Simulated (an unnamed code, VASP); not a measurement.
**One calculation of Ga3As, two programs**

```
CELL_PARAMETERS angstrom
2.23751 1.29183 4.91526
-2.23751 1.29183 4.91526
0.00000 -2.58366 4.91526
ATOMIC_POSITIONS crystal
Ga 0.19916 0.19916 0.19916
Ga 0.80084 0.80084 0.80084
Ga 0.50000 0.50000 0.50000
As 0.00000 0.00000 0.00000
```

Alike in both runs: task relaxation of cell and atoms; functional PBE; k mesh 6 × 6 × 6; occupations gaussian, width 0.1 eV; no spin polarisation.

```csv
,VASP,unnamed code
version,VASP 6.6.1,unnamed code
potentials or method,"VASP PAW PBE potentials, release 64 (Ga_d, As)","scalar-relativistic, plane waves, PAW"
plane-wave cutoff (eV),600,420
valence electrons in the cell,44,54
```

```csv
,VASP,unnamed code,unnamed code less VASP
"gap on the k mesh at the Fermi level, each at its own relaxed structure (eV)",none,none,-
relaxed volume (Å³/atom),19.89,19.90,+0.011
relaxed length of the cell vector where the two differ most in proportion (Å),5.166,5.179,+0.0130
```

A gap of «none» marks a metal or a gap that the smearing closes. VASP's potentials hold 44 valence electrons a cell and the unnamed code's 54, so a difference there can come from the potentials and not from the codes.

Time and hardware:

|  | VASP | unnamed code |
| --- | --- | --- |
| wall time | not given | 51 s |
| run on | 1 core | 1 thread |
| processor | Intel Xeon 8259CL | Intel Xeon Platinum 8259CL (Skylake/Cascade Lake) |
| launch command | `mpirun -np 1 vasp_std > vasp.out` | `dft run input.yaml --threads 1 --pin off --max-ram 2560MiB --backend cpu --events-out ev --progress --plain --runs-dir out` |

Each run was timed once on a shared host, so it is rough. The unnamed code's time covers its whole relaxation, of 7 steps. The unnamed code was a development build. These times show the scale of the cost.
